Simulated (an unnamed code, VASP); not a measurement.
**One calculation of GaN, two programs**

Contents of INCAR:

```
SYSTEM = GaN
ALGO = Normal ; EDIFF = 1E-6
ENCUT = 520 ; GGA = PE
ISIF = 2 ; ISMEAR = 0
LASPH = .True. ; LCHARG = .False.
LREAL = .False. ; LWAVE = .False.
NBANDS = 46 ; NELM = 60
PREC = Accurate ; SIGMA = 0.05
```

KPOINTS

```
k-points
0
Gamma
  10 10 3
  0 0 0
```

POSCAR

```
GaN
1.0
   -3.2184289111      0.0000000000      0.0000000000
   -1.6092144555     -2.7872411973      0.0000000000
   -4.4255006742     -2.5550640056     10.4860608832
Ga N
4 4
Direct
    0.1904969496      0.1904969496      0.1558158435
   -0.2678530504     -0.2678530504      0.6558158435
   -0.1636947171     -0.1636947171      0.9058158435
    0.2946552829      0.2946552829      0.4058158435
   -0.4405302829     -0.4405302829      0.8441841565
    0.0178197171      0.0178197171      0.3441841565
    0.5803280504      0.5803280504      0.0941841565
    0.1219780504      0.1219780504      0.5941841565
```

Input for the unnamed code:

```yaml
crystal:
  lattice:
    - [-3.2184289111, 0.0, 0.0]
    - [-1.6092144555, -2.7872411973, 0.0]
    - [-4.4255006742, -2.5550640056, 10.4860608832]
  atoms:
    - { symbol: Ga, position: [0.1904969496, 0.1904969496, 0.1558158435] }
    - { symbol: Ga, position: [-0.2678530504, -0.2678530504, 0.6558158435] }
    - { symbol: Ga, position: [-0.1636947171, -0.1636947171, 0.9058158435] }
    - { symbol: Ga, position: [0.2946552829, 0.2946552829, 0.4058158435] }
    - { symbol: "N", position: [-0.4405302829, -0.4405302829, 0.8441841565] }
    - { symbol: "N", position: [0.0178197171, 0.0178197171, 0.3441841565] }
    - { symbol: "N", position: [0.5803280504, 0.5803280504, 0.0941841565] }
    - { symbol: "N", position: [0.1219780504, 0.1219780504, 0.5941841565] }
basis:
  ecutwfc: 420
kpoints:
  mp_grid: { grid: [10, 10, 3] }
hamiltonian:
  xc: pbe
scf:
  occupations: { method: gaussian, width: 0.05 }
output:
  forces: true
  stress: true
  eigenvalues: true
```

Alike in both runs: task single point; functional PBE; k mesh 10 × 10 × 3; occupations gaussian, width 0.05 eV; no spin polarisation.

|  | VASP | unnamed code |
| --- | --- | --- |
| version | VASP 6.6.1 | unnamed code |
| potentials or method | VASP PAW PBE potentials, release 64 (Ga_d, N), cutoff 520 eV | scalar-relativistic, plane waves, PAW |
| valence electrons in the cell | 72 | 72 |

|  | VASP | unnamed code | unnamed code less VASP |
| --- | --- | --- | --- |
| gap on the k mesh at the Fermi level (eV) | 1.50 | 1.49 | -0.004 |
| least direct gap on the mesh (eV) | 1.50 | 1.49 | -0.004 |
| pressure (GPa) | -0.3 | -0.3 | -0.07 |
| traceless stress, the component that is largest in VASP (GPa) | -3.24 | -3.24 | +0.004 |
| rms of the force components (eV/Å) | 0.215 | 0.216 | +0.0010 |

Atom by atom the forces differ by 0.002 eV/Å (rms over components).

Time and hardware:

- unnamed code: 15 s of wall time on 2 threads of an Arm Neoverse V1, started by `dft run input.yaml --threads 2 --pin off --max-ram 5120MiB --backend cpu --events-out ev --progress --plain --runs-dir out`.

Each run was timed once on a shared host, so it is rough. A run may also have computed things that aren't shown. The unnamed code was a development build. These times show the scale of the cost.
